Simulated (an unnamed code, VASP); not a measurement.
TiW2N3: VASP beside the unnamed code

```xyz
6
Lattice="4.9744 0.0000 0.0000 -2.4872 4.3080 0.0000 0.0000 0.0000 2.8144" Properties=species:S:1:pos:R:3 pbc="T T T"
Ti    0.0000    0.0000    1.4072
W     2.4872    1.4360    1.4072
W     0.0000    2.8720    1.4072
N     3.3208    0.0000    0.0000
N     0.8268    1.4321    0.0000
N    -1.6604    2.8759    0.0000
```

Alike in both runs: functional PBE; k mesh 12 × 12 × 14; occupations gaussian, width 0.1 eV; no spin polarisation.

The unnamed code relaxed the structure, and its values are those at the end. VASP's run is a single point on that final structure, the one shown.

```csv
,VASP,unnamed code
version,VASP 6.6.1,unnamed code
potentials or method,"VASP PAW PBE potentials, release 64 (Ti_sv, W_sv, N), cutoff 520 eV","scalar-relativistic, plane waves, PAW"
valence electrons in the cell,55,55
```

VASP gave:

| Item | Value |
| --- | --- |
| gap on the k mesh at the Fermi level (eV) | none |
| pressure (GPa) | 1.2 |
| rms of the force components (eV/Å) | 0.015 |

**Question.** What did the unnamed code give for the same quantities?

**Answer.** gap on the k mesh at the Fermi level (eV): none; pressure (GPa): 0.0; rms of the force components (eV/Å): 0.001.

A gap of «none» marks a metal or a gap that the smearing closes.

Spin-orbit coupling is off throughout.

Run times:

|  | VASP | unnamed code |
| --- | --- | --- |
| wall time | not given | 189 s |
| run on | 1 core | 1 thread |
| processor | Intel Xeon Platinum 8375C (Ice Lake) | Arm Neoverse V2 |
| launch command | `mpirun -np 1 vasp_std > vasp.out` | `dft run input.yaml --threads 1 --pin off --max-ram 2560MiB --backend cpu --events-out ev --progress --plain --runs-dir out` |

Each time is that of a single run on a shared host, so it is rough. The unnamed code's time covers its whole relaxation, of 6 steps. The unnamed code was a development build. These times show the scale of the cost.
